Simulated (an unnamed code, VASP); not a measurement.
**One calculation of Zr3O2, two programs**

Contents of INCAR:

```
PREC = Accurate
ENCUT = 600
EDIFF = 1E-6
ISMEAR = 0
SIGMA = 0.1
LREAL = False
LASPH = True
NELM = 60
ALGO = Normal
ISIF = 3
LWAVE = False
LCHARG = False
GGA = PE
IBRION = 2
NSW = 90
EDIFFG = -0.04
```

The input KPOINTS:

```
Automatic mesh
0
Gamma
  6 6 4
```

Contents of POSCAR:

```
Zr3O2
1.0
    3.8845141985      0.0000000000      0.0000000000
   -1.9422570992      3.3640879772      0.0000000000
    0.0000000000      0.0000000000      4.6901926643
Zr O
3 2
Direct
    0.0000000000      0.0000000000      0.0000000000
    0.3333333333      0.6666666667      0.6250000000
    0.6666666667      0.3333333333      0.3750000000
    0.3333333333      0.6666666667      0.1380000000
    0.6666666667      0.3333333333      0.8620000000
```

Input for the unnamed code:

```yaml
crystal:
  lattice:
    - [3.8845141985, 0.0, 0.0]
    - [-1.9422570992, 3.3640879772, 0.0]
    - [0.0, 0.0, 4.6901926643]
  atoms:
    - { symbol: Zr, position: [0.0, 0.0, 0.0] }
    - { symbol: Zr, position: [0.3333333333, 0.6666666667, 0.625] }
    - { symbol: Zr, position: [0.6666666667, 0.3333333333, 0.375] }
    - { symbol: O, position: [0.3333333333, 0.6666666667, 0.138] }
    - { symbol: O, position: [0.6666666667, 0.3333333333, 0.862] }
basis:
  ecutwfc: 420
kpoints:
  mp_grid: { grid: [6, 6, 4] }
hamiltonian:
  xc: pbe
scf:
  occupations: { method: gaussian, width: 0.1 }
  lower_state_search: "off"
output:
  forces: true
  stress: true
  eigenvalues: true
relax:
  adjacent_minimum: "off"
  f_tol: 0.04
  max_steps: 70
  cell: { stress_tol: 0.4 }
```

Alike in both runs: task relaxation of cell and atoms; functional PBE; k mesh 6 × 6 × 4; occupations gaussian, width 0.1 eV; no spin polarisation.

|  | VASP | unnamed code |
| --- | --- | --- |
| version | VASP 6.6.1 | unnamed code |
| potentials or method | VASP PAW PBE potentials, release 64 (Zr_sv, O) | scalar-relativistic, plane waves, PAW |
| plane-wave cutoff (eV) | 600 | 420 |
| valence electrons in the cell | 48 | 48 |

```tsv
	VASP	unnamed code	unnamed code less VASP
gap on the k mesh at the Fermi level, each at its own relaxed structure (eV)	none	none	-
relaxed volume (Å³/atom)	16.28	16.49	+0.213
relaxed length of the cell vector where the two differ most in proportion (Å)	4.787	4.822	+0.0353
```

A gap of «none» marks a metal or a gap that the smearing closes.

Noted on VASP's run: the volume moved by over 15 %.

Run times:

|  | unnamed code | VASP |
| --- | --- | --- |
| wall time | 48 s | not given |
| run on | 1 thread | 1 core |
| processor | Arm Neoverse V2 | Intel Xeon Platinum 8259CL (Skylake/Cascade Lake) |
| launch command | `dft run input.yaml --threads 1 --pin off --max-ram 2560MiB --backend cpu --events-out ev --progress --plain --runs-dir out` | `mpirun -np 1 vasp_std > vasp.out` |

Each time is that of a single run on a shared host, so it is rough. The unnamed code's time covers its whole relaxation, of 18 steps. The unnamed code was a development build. These times show the scale of the cost.
